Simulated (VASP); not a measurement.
Here is a VASP 6.6.1 calculation.

The input INCAR:

```
PREC = Accurate ; ENCUT = 520
EDIFF = 1E-8 ; ISMEAR = -1
SIGMA = 0.05 ; LREAL = False
LASPH = True ; NELM = 100
ALGO = Normal ; ISIF = 2
LWAVE = False ; LCHARG = False
GGA = PE ; LEFG = True
NBANDS = 12
```

Contents of KPOINTS:

```
regular mesh
0
Gamma
  15 15 15
```

Contents of POSCAR:

```
Ti
1.0
    2.6182706627      0.0000000000      0.0000000000
    0.0000000000      2.6182706627      0.0000000000
    0.0000000000      0.0000000000      2.6182706627
Ti
1
Direct
    0.0000000000      0.0000000000      0.0000000000
```

Potentials or basis: VASP PAW PBE potentials, release 64 (Ti_sv).

The run is started by

```sh
$ cat potpaw_PBE.64/Ti_sv/POTCAR > POTCAR
$ mpirun -np 1 vasp_std > vasp.out
```

(1) Predict the pressure.

(2) What does it give for the band gap on the k mesh?

## Answers

(1) 1.9 GPa.

(2) zero (band 6 reaches 8.44 eV, above the bottom of band 7 at 6.46 eV).

Caveat: without QUAD_EFG the Cq values of the log hold for a quadrupole moment of 1 mb, not for the nuclei.

The VASP run behind this took 9.1 s of wall time on one MPI rank of Intel Xeon 6975P-C (Granite Rapids). The host was shared, so the time is rough.
